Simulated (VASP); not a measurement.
# SiNi (Pnma) in VASP: further runs, part 3 of 3

VASP 6.6.1.

## 6. Single point, PBEsol, collinear spin, ferromagnetic start

This run uses another cell than the first one, of 12.10 Å³/atom.

File INCAR:

```
SYSTEM = SiNi
ALGO = Normal ; EDIFF = 1E-6
ENCUT = 520 ; GGA = PS
ISIF = 2 ; ISMEAR = -1
ISPIN = 2 ; LASPH = .TRUE.
LCHARG = .FALSE. ; LMAXMIX = 4
LORBIT = 11 ; LREAL = .FALSE.
LWAVE = .FALSE. ; MAGMOM = 0.75 0.75 0.75 0.75 0 0 0 0
NBANDS = 42 ; NELM = 150
NUPDOWN = 3.0 ; PREC = Accurate
SIGMA = 0.05
```

File KPOINTS:

```
k-points
0
G
  5 7 4
  0 0 0
```

File POSCAR:

```
SiNi
1.0
    5.1731000000      0.0000000000      0.0000000000
    0.0000000000      3.3381000000      0.0000000000
    0.0000000000      0.0000000000      5.6049000000
Ni Si
4 4
Direct
    0.9922100000      0.7500000000      0.8124800000
    0.5077900000      0.2500000000      0.3124800000
    0.4922100000      0.7500000000      0.6875200000
    0.0077900000      0.2500000000      0.1875200000
    0.6787200000      0.2500000000      0.9175000000
    0.8212800000      0.7500000000      0.4175000000
    0.1787200000      0.2500000000      0.5825000000
    0.3212800000      0.7500000000      0.0825000000
```

Potentials or basis: VASP PAW PBE potentials, release 64 (Ni, Si).

The run is started by

```
$ cat potpaw_PBE.64/Ni/POTCAR potpaw_PBE.64/Si/POTCAR > POTCAR
$ mpirun -np 1 vasp_std > vasp.out
```

OUTCAR:

```text
SYSTEM = SiNi
   EDIFF = 1E-6
   ENCUT = 520
   GGA = PS
   ISIF = 2
   ISMEAR = -1
   ISPIN = 2
   LASPH = .TRUE.
   LORBIT = 11
   LREAL = .FALSE.
   NELM = 150
   NUPDOWN = 3.0
   PREC = Accurate

 ion  position               nearest neighbor table
   1  0.992  0.750  0.812-   8 2.28   7 2.32   7 2.32   6 2.38   5 2.40   5 2.40   3 2.68   3 2.68
                             4 2.69   4 2.69
   2  0.508  0.250  0.312-   7 2.28   8 2.32   8 2.32   5 2.38   6 2.40   6 2.40   4 2.68   4 2.68
                             3 2.69   3 2.69
   3  0.492  0.750  0.688-   6 2.28   5 2.32   5 2.32   8 2.38   7 2.40   7 2.40   1 2.68   1 2.68
                             2 2.69   2 2.69
   4  0.008  0.250  0.188-   5 2.28   6 2.32   6 2.32   7 2.38   8 2.40   8 2.40   2 2.68   2 2.68
                             1 2.69   1 2.69
   5  0.679  0.250  0.917-   4 2.28   3 2.32   3 2.32   2 2.38   1 2.40   1 2.40   8 2.66   8 2.66

   6  0.821  0.750  0.417-   3 2.28   4 2.32   4 2.32   1 2.38   2 2.40   2 2.40   7 2.66   7 2.66

   7  0.179  0.250  0.583-   2 2.28   1 2.32   1 2.32   4 2.38   3 2.40   3 2.40   6 2.66   6 2.66

   8  0.321  0.750  0.083-   1 2.28   2 2.32   2 2.32   3 2.38   4 2.40   4 2.40   5 2.66   5 2.66

  LATTYP: Found a simple orthorhombic cell.
 ALAT       =     3.3381000000
 B/A-ratio  =     1.5497139091
 C/A-ratio  =     1.6790689314

  Lattice vectors:

 A1 = (   0.0000000000,  -3.3381000000,   0.0000000000)
 A2 = (   5.1731000000,   0.0000000000,   0.0000000000)
 A3 = (   0.0000000000,   0.0000000000,   5.6049000000)

Analysis of symmetry for initial positions (statically):
=====================================================================
 Subroutine PRICEL returns:
 Original cell was already a primitive cell.

 Routine SETGRP: Setting up the symmetry group for a
 simple orthorhombic supercell.

 Subroutine GETGRP returns: Found  8 space group operations
 (whereof  2 operations were pure point group operations)
 out of a pool of  8 trial point group operations.

The static configuration has the point symmetry S_2 .
 The point group associated with its full space group is D_2h.

Analysis of symmetry for dynamics (positions and initial velocities):
=====================================================================
 Subroutine PRICEL returns:
 Original cell was already a primitive cell.

 Routine SETGRP: Setting up the symmetry group for a
 simple orthorhombic supercell.

 Subroutine GETGRP returns: Found  8 space group operations
 (whereof  2 operations were pure point group operations)
 out of a pool of  8 trial point group operations.

The dynamic configuration has the point symmetry S_2 .
 The point group associated with its full space group is D_2h.

Analysis of structural, dynamic, and magnetic symmetry:
=====================================================================
 Subroutine PRICEL returns:
 Original cell was already a primitive cell.

 Routine SETGRP: Setting up the symmetry group for a
 simple orthorhombic supercell.

 Subroutine GETGRP returns: Found  8 space group operations
 (whereof  2 operations were pure point group operations)
 out of a pool of  8 trial point group operations.

The overall configuration has the point symmetry S_2 .
 The point group associated with its full space group is D_2h.

[... 121 lines left out ...]
   NELECT =      56.0000    total number of electrons
   NUPDOWN=       3.0000    fix difference up-down
   EMIN   =  10.00;   EMAX   =-10.00  energy-range for DOS
   EFERMI =   0.00;   METHOD = LEGACY
   ISMEAR =    -1;   SIGMA  =   0.05  broadening in eV -4-tet -1-fermi 0-gaus
   EFERMI_NEDOS =   21; number of points for ismear=-14 and -15
   IALGO  =     38    algorithm
   IMIX   =      4    mixing-type and parameters
     AMIX     =   0.40;   BMIX     =  1.00
     AMIX_MAG =   1.60;   BMIX_MAG =  1.00
  volume/ion in A,a.u.               =      12.10        81.64
  Fermi-wavevector in a.u.,A,eV,Ry     =   1.364158  2.577886 25.319466  1.860928
  Thomas-Fermi vector in A             =   2.490499
   LORBIT       =     11    0 simple, 1 ext, 2 COOP (PROOUT), +10 PAW based schemes
   GGA     = PS    functional components
   LHFCALC =     F    Hartree Fock is set to
   AEXX    =    0.0000 exact exchange contribution
   IVDW    =     0    specifies the selected vdW correction
   LEPSILON=     F    determine dielectric tensor
   LRPA    =     F    only Hartree local field effects (RPA)
 spin polarized calculation
  energy-cutoff  :      520.00
  volume of cell :       96.79
 maximum number of plane-waves:      2634
 NGX is ok and might be reduce to    40

 number of electron      55.9999992 magnetization       2.9999998

 Free energy of the ion-electron system (eV)
  ---------------------------------------------------
  ext. energy  EPLUGINS =         0.00000000
  ---------------------------------------------------
  free energy    TOTEN  =       -50.74969454 eV

  energy without entropy =      -50.72597737  energy(sigma->0) =      -50.73783596

 E-fermi :   9.2906     XC(G=0): -12.3328

 val. band max:       11.1731994450   @ k =   0.2000   0.2857   0.0000
 cond. band min:       9.2933231667   @ k =   0.0000   0.0000   0.0000
 fundamental gap:     -1.8798762783
 Fermi energy:        11.1749894800

 spin component 1

 k-point     1 :       0.0000    0.0000    0.0000
  band No.  band energies     occupation
      1      -2.7758      1.00000
      2       0.5557      1.00000
      3       1.8592      1.00000
      4       2.3854      1.00000
      5       3.6416      1.00000
      6       4.1104      1.00000
[... 1021 lines left out ...]
     39      16.8786      0.00000
     40      17.2270      0.00000

 [... further k-points ...]

 spin component 2

 k-point     1 :       0.0000    0.0000    0.0000
  band No.  band energies     occupation
      1      -2.5306      1.00000
      2       0.8559      1.00000
      3       2.1101      1.00000
      4       2.6069      1.00000
      5       3.8786      1.00000
      6       4.3717      1.00000
[... 1021 lines left out ...]
     39      17.1572      0.00000
     40      17.4913      0.00000

 [... further k-points ...]

 [bands above 40 left out]

------------------------ aborting loop because EDIFF is reached ----------------------------------------

  FORCE on cell =-STRESS in cart. coord.  units (eV):
  Direction    XX          YY          ZZ          XY          YZ          ZX
  --------------------------------------------------------------------------------------
  -------------------------------------------------------------------------------------
  Total       -1.0107694     -0.5258158      1.0343953     -0.0000000      0.0000000      0.0000000
  in kB      -16.7318731     -8.7041452     17.1229679     -0.0000000      0.0000000      0.0000000
  external PRESSURE =      -2.7710168 kB  Pullay stress =       0.0000000 kB

 VOLUME and BASIS-vectors are now :
 -----------------------------------------------------------------------------
  energy-cutoff  :      520.00
  volume of cell :       96.79
      direct lattice vectors                 reciprocal lattice vectors
     5.173100000  0.000000000  0.000000000     0.193307688  0.000000000  0.000000000
     0.000000000  3.338100000  0.000000000     0.000000000  0.299571613  0.000000000
     0.000000000  0.000000000  5.604900000     0.000000000  0.000000000  0.178415315

 POSITION                                       TOTAL-FORCE (eV/Angst)
 -----------------------------------------------------------------------------------
      5.13280      2.50357      4.55387        -0.099059      0.000000     -0.223034
      2.62685      0.83452      1.75142         0.099059     -0.000000     -0.223034
      2.54625      2.50357      3.85348        -0.099059      0.000000      0.223034
      0.04030      0.83452      1.05103         0.099059     -0.000000      0.223034
      3.51109      0.83452      5.14250        -0.143935     -0.000000      0.042189
      4.24856      2.50357      2.34005         0.143935     -0.000000      0.042189
      0.92454      0.83452      3.26485        -0.143935     -0.000000     -0.042189
      1.66201      2.50357      0.46240         0.143935     -0.000000     -0.042189
 -----------------------------------------------------------------------------------
    total drift:                               -0.000000      0.000000     -0.000000

  FREE ENERGIE OF THE ION-ELECTRON SYSTEM (eV)
  ---------------------------------------------------
  free  energy   TOTEN  =       -50.7496945403 eV

  energy  without entropy=      -50.7259773733  energy(sigma->0) =      -50.73783596

 total charge

# of ion       s       p       d       tot
------------------------------------------
    1        0.508   0.645   8.431   9.584
    2        0.508   0.645   8.431   9.584
    3        0.508   0.645   8.431   9.584
    4        0.508   0.645   8.431   9.584
    5        0.766   0.853   0.000   1.620
    6        0.766   0.853   0.000   1.620
    7        0.766   0.853   0.000   1.620
    8        0.766   0.853   0.000   1.620
--------------------------------------------------
tot          5.097   5.994  33.723  44.814

 magnetization (x)

# of ion       s       p       d       tot
------------------------------------------
    1        0.016   0.057   0.429   0.503
    2        0.016   0.057   0.429   0.503
    3        0.016   0.057   0.429   0.503
    4        0.016   0.057   0.429   0.503
    5        0.032   0.078   0.000   0.110
    6        0.032   0.078   0.000   0.110
    7        0.032   0.078   0.000   0.110
    8        0.032   0.078   0.000   0.110
--------------------------------------------------
tot          0.192   0.542   1.716   2.450
```

Wall time 6.9 min (1 thread of Oxide Virtual Turin-like, shared host); peak memory 0.33 GiB.

What came out:

| Item | Value |
| --- | --- |
| Free energy | -50.7497 eV |
| Pressure | -0.3 GPa |
| Largest force | 0.244 eV/Å |
| Net moment | 3.00 μB per cell |
| Site moments | Ni +0.50; Si +0.11 μB |
| Valence electrons inside the program's atomic spheres | Ni 9.58; Si 1.62 |

Forces in eV/Å, atoms in the order of the input:
```
Ni  -0.099  0.000 -0.223
Ni   0.099  0.000 -0.223
Ni  -0.099  0.000  0.223
Ni   0.099  0.000  0.223
Si  -0.144  0.000  0.042
Si   0.144  0.000  0.042
Si  -0.144  0.000 -0.042
Si   0.144  0.000 -0.042
```

Caveat: the PAW data sets were made with another functional, which shifts forces and pressure a little; the total moment is fixed, so each spin has its own Fermi level and the state may be an excited one.

## 7. Overview

```csv
level,fixed moment (μB),cell,k mesh,gap on the mesh (eV),pressure (GPa),moment (μB),largest force (eV/Å)
PBEsol+D4,-,"a = 5.038, b = 3.366, c = 5.465 Å, 8 atoms, atomic positions A",5 × 8 × 5,none,0.2,0.00,0.02
revPBE+D3(BJ),-,"a = 5.041, b = 3.355, c = 5.473 Å, 8 atoms, atomic positions B",5 × 8 × 5,none,-0.2,0.00,0.01
PBEsol,-,"a = 5.067, b = 3.380, c = 5.512 Å, 8 atoms, atomic positions C",5 × 8 × 5,none,0.2,0.00,0.01
PBEsol,2.0,"a = 5.173, b = 3.338, c = 5.605 Å, 8 atoms, atomic positions D",5 × 7 × 4,-,-2.2,2.00,0.17
PBEsol,3.0,"a = 5.173, b = 3.338, c = 5.605 Å, 8 atoms, atomic positions D",5 × 7 × 4,-,-0.3,3.00,0.24
```

Alike in all rows: task single point; potentials or basis VASP PAW PBE potentials, release 64 (Ni, Si); spin collinear, ferromagnetic start; cutoff (eV) 520; smearing fermi-dirac 0.05 eV.

Caveats: the PAW data sets were made with another functional, which shifts forces and pressure a little; the moments typed at the start vanished in this run (at least some runs); the total moment is fixed, so each spin has its own Fermi level and the state may be an excited one (at least some runs).

Total energies depend on the potentials used, so only differences within one code and one set of settings carry meaning.

The gap in the log of VASP goes by the Fermi energy; the results here count the filled bands.